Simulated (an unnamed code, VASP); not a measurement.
Co in VASP and in the unnamed code

INCAR

```
  PREC = Accurate
  ENCUT = 600
  EDIFF = 1E-7
  ISMEAR = 0
  SIGMA = 0.1
  LREAL = F
  LASPH = T
  NELM = 150
  ALGO = Fast
  ISIF = 3
  LWAVE = F
  LCHARG = F
  ISPIN = 2
  MAGMOM = 3 3 3
  LORBIT = 11
  LMAXMIX = 4
  GGA = PE
  IBRION = 2
  NSW = 90
  EDIFFG = -0.04
```

File KPOINTS:

```
Automatic mesh
0
Gamma
  4 4 4
```

POSCAR

```
Co
1.0
    3.7822013400      0.0000000000      0.0000000000
    0.0000000000      3.7822013400      0.0000000000
    0.0000000000      0.0000000000      3.7822013400
Co
3
Direct
    0.5000000000      0.0000000000      0.0000000000
    0.0000000000      0.5000000000      0.0000000000
    0.0000000000      0.0000000000      0.5000000000
```

Input for the unnamed code:

```yaml
crystal:
  lattice:
    - [3.78220134, 0.0, 0.0]
    - [0.0, 3.78220134, 0.0]
    - [0.0, 0.0, 3.78220134]
  atoms:
    - { symbol: Co, position: [0.5, 0.0, 0.0], spin: 3.0 }
    - { symbol: Co, position: [0.0, 0.5, 0.0], spin: 3.0 }
    - { symbol: Co, position: [0.0, 0.0, 0.5], spin: 3.0 }
basis:
  ecutwfc: 420
kpoints:
  mp_grid: { grid: [4, 4, 4] }
hamiltonian:
  xc: pbe
scf:
  occupations: { method: gaussian, width: 0.1 }
  lower_state_search: "off"
output:
  forces: true
  stress: true
  eigenvalues: true
  populations: true
magnetization:
  spin_polarized: true
relax:
  adjacent_minimum: "off"
  f_tol: 0.04
  max_steps: 70
  cell: { stress_tol: 0.4 }
```

Alike in both runs: task relaxation of cell and atoms; functional PBE; k mesh 4 × 4 × 4; occupations gaussian, width 0.1 eV; collinear spin.

|  | VASP | unnamed code |
| --- | --- | --- |
| version | VASP 6.6.1 | unnamed code |
| potentials or method | VASP PAW PBE potentials, release 64 (Co), cutoff 600 eV | scalar-relativistic, plane waves, PAW |
| valence electrons in the cell | 27 | 51 |

|  | VASP | unnamed code | unnamed code less VASP |
| --- | --- | --- | --- |
| gap on the k mesh at the Fermi level, each at its own relaxed structure (eV) | none | none | - |
| net moment per atom (μB) | 1.95 | 1.95 | 0.000 |
| size of the moment on the site where the two differ most (μB) | 1.96 | 1.98 | +0.029 |
| relaxed volume (Å³/atom) | 13.22 | 13.26 | +0.034 |
| relaxed cell length with the largest relative difference (Å) | 3.410 | 3.413 | +0.0029 |

Site moments also hang on the region over which each program counts them. A gap of «none» marks a metal or a gap that the smearing closes. VASP's potentials hold 27 valence electrons a cell and the unnamed code's 51, so a difference there can come from the potentials and not from the codes.

The k mesh is coarse, so the values compare programs but aren't converged. Noted on VASP's run: the volume moved by over 15 %.

Cost of the runs:

- unnamed code: 12 s of wall time on 1 thread of an Arm Neoverse V1, started by `dft run input.yaml --threads 1 --pin off --max-ram 2560MiB --backend cpu --events-out ev --progress --plain --runs-dir out`.

Each time is that of a single run on a shared host, so it is rough. The unnamed code's time covers its whole relaxation, of 4 steps. The unnamed code was a development build.
